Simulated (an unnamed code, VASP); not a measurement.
**One calculation of C, two programs**

The input INCAR:

```
ALGO = Normal
EDIFF = 1E-6
ENCUT = 1300
GGA_COMPAT = F
ISIF = 2
ISMEAR = -1
LASPH = T
LCHARG = F
LREAL = F
LWAVE = F
NBANDS = 26
NELM = 120
PREC = Accurate
SIGMA = 0.05
```

File KPOINTS:

```
k-points
0
Gamma
  12 12 4
```

Contents of POSCAR:

```
C
1.0
    2.5388031358      0.0000000000      0.0000000000
   -1.2694015679      2.1986680108      0.0000000000
    0.0000000000      0.0000000000      8.2916519209
C
8
Direct
    0.6666666667      0.3333333333      0.8437500000
    0.3333333333      0.6666666667      0.3437500000
    0.6666666667      0.3333333333      0.6562500000
    0.3333333333      0.6666666667      0.1562500000
    0.0000000000      0.0000000000      0.9062500000
    0.0000000000      0.0000000000      0.4062500000
    0.0000000000      0.0000000000      0.5937500000
    0.0000000000      0.0000000000      0.0937500000
```

The input input.yaml:

```yaml
crystal:
  lattice:
    - [2.5388031358, 0.0, 0.0]
    - [-1.2694015679, 2.1986680108, 0.0]
    - [0.0, 0.0, 8.2916519209]
  atoms:
    - { symbol: C, position: [0.6666666667, 0.3333333333, 0.84375] }
    - { symbol: C, position: [0.3333333333, 0.6666666667, 0.34375] }
    - { symbol: C, position: [0.6666666667, 0.3333333333, 0.65625] }
    - { symbol: C, position: [0.3333333333, 0.6666666667, 0.15625] }
    - { symbol: C, position: [0.0, 0.0, 0.90625] }
    - { symbol: C, position: [0.0, 0.0, 0.40625] }
    - { symbol: C, position: [0.0, 0.0, 0.59375] }
    - { symbol: C, position: [0.0, 0.0, 0.09375] }
hamiltonian:
  xc: lda
  pseudopotentials: { kind: paw }
kpoints:
  mp_grid: { grid: [12, 12, 4] }
scf:
  occupations: { method: fermi_dirac, width: 0.05 }
output:
  forces: true
  stress: true
  eigenvalues: true
```

Alike in both runs: task single point; functional LDA; k mesh 12 × 12 × 4; occupations fermi-dirac, width 0.05 eV; no spin polarisation.

|  | VASP | unnamed code |
| --- | --- | --- |
| version | VASP 6.6.1 | unnamed code |
| potentials or method | VASP PAW LDA potentials, release 64 (C_h) | unnamed-code PAW |
| plane-wave cutoff (eV) | 1300 | 420 |
| valence electrons in the cell | 32 | 32 |

|  | VASP | unnamed code | unnamed code less VASP |
| --- | --- | --- | --- |
| gap on the k mesh at the Fermi level (eV) | 4.32 | 4.33 | +0.006 |
| least direct gap on the mesh (eV) | 5.09 | 5.09 | 0.000 |
| pressure (GPa) | -19.8 | -20.6 | -0.77 |
| traceless stress, the component that is largest in VASP (GPa) | 7.89 | 7.89 | -0.005 |
| rms of the force components (eV/Å) | 0.183 | 0.183 | -0.0003 |

LDA's correlation is that of Perdew and Zunger in VASP and of Perdew and Wang (1992) in the unnamed code. Atom by atom the forces differ by 0.001 eV/Å (rms over components).

Noted on the unnamed code's run: Pulay correction over one GPa.

Run times:

- unnamed code: 1.6 s of wall time on 2 threads of an Arm Neoverse V1, started by `dft run input.yaml --threads 2 --pin off --max-ram 5120MiB --backend cpu --events-out ev --progress --plain --runs-dir out`.

Each time is that of a single run on a host shared with other jobs, which can slow it. A time includes anything else that the run computed. The unnamed code was a development build. These times show the scale of the cost.
